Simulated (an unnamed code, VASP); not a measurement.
## One calculation of Si, two programs

INCAR

```
SYSTEM = Si
PREC = Accurate
ENCUT = 450
EDIFF = 1E-7
ISMEAR = 0
SIGMA = 0.02
LREAL = .False.
LASPH = .True.
NELM = 120
ALGO = Normal
ISIF = 2
LWAVE = .False.
LCHARG = .False.
GGA = PS
IBRION = 2
NSW = 60
EDIFFG = -0.002
GGA_COMPAT = .False.
NELMIN = 4
```

The input KPOINTS:

```
Automatic mesh
0
Gamma
  10 10 10
  0 0 0
```

Contents of POSCAR:

```
Si
1.0
    0.0000000000      2.7711670390      2.6730548290
    2.7711670390      0.0000000000      2.6730548290
    2.7711670390      2.7711670390      0.0000000000
Si
2
Direct
    0.0000000000      0.0000000000      0.0000000000
    0.2500000000      0.2500000000      0.2500000000
```

Input for the unnamed code:

```yaml
crystal:
  lattice:
    - [0.0, 2.771167039, 2.673054829]
    - [2.771167039, 0.0, 2.673054829]
    - [2.771167039, 2.771167039, 0.0]
  atoms:
    - { symbol: Si, position: [0.0, 0.0, 0.0] }
    - { symbol: Si, position: [0.25, 0.25, 0.25] }
basis:
  ecutwfc: 600.0
kpoints:
  mp_grid: { grid: [10, 10, 10] }
hamiltonian:
  xc: pbesol
  pseudopotentials: { kind: paw }
scf:
  occupations: { method: gaussian, width: 0.02 }
output:
  forces: true
  stress: true
  eigenvalues: true
relax:
  adjacent_minimum: "off"
  f_tol: 0.002
  max_steps: 40
```

Change from the starting cell: strained cell.

Alike in both runs: task relaxation of the atoms; functional PBEsol; k mesh 10 × 10 × 10; occupations gaussian, width 0.02 eV; no spin polarisation.

|  | VASP | unnamed code |
| --- | --- | --- |
| version | VASP 6.6.1 | unnamed code |
| potentials or method | VASP PAW PBE potentials, release 64 (Si) | scalar-relativistic, plane waves, PAW |
| plane-wave cutoff (eV) | 450 | 600 |
| valence electrons in the cell | 8 | 8 |

|  | VASP | unnamed code | unnamed code less VASP |
| --- | --- | --- | --- |
| gap on the k mesh at the Fermi level, each at its own relaxed structure (eV) | 0.14 | 0.14 | +0.005 |

VASP's potentials were made for PBE, not for PBEsol. The unnamed code's warnings: stress scf threshold loose.

Noted on VASP's run: the relaxation stopped at its first step, so nothing moved.

Time and hardware:

|  | unnamed code | VASP |
| --- | --- | --- |
| wall time | 0.92 s | not given |
| run on | 4 threads | 1 core |
| processor | Intel Xeon Platinum 8375C (Ice Lake) | AMD EPYC 7R13 |
| launch command | `dft run input.yaml --threads 4 --pin off --max-ram 8192MiB --backend cpu --events-out ev --progress --plain --runs-dir out` | `mpirun -np 1 vasp_std > vasp.out` |

Each run was timed once on a shared host, so it is rough. The unnamed code's time covers its whole relaxation. The unnamed code was a development build. These times show the scale of the cost.
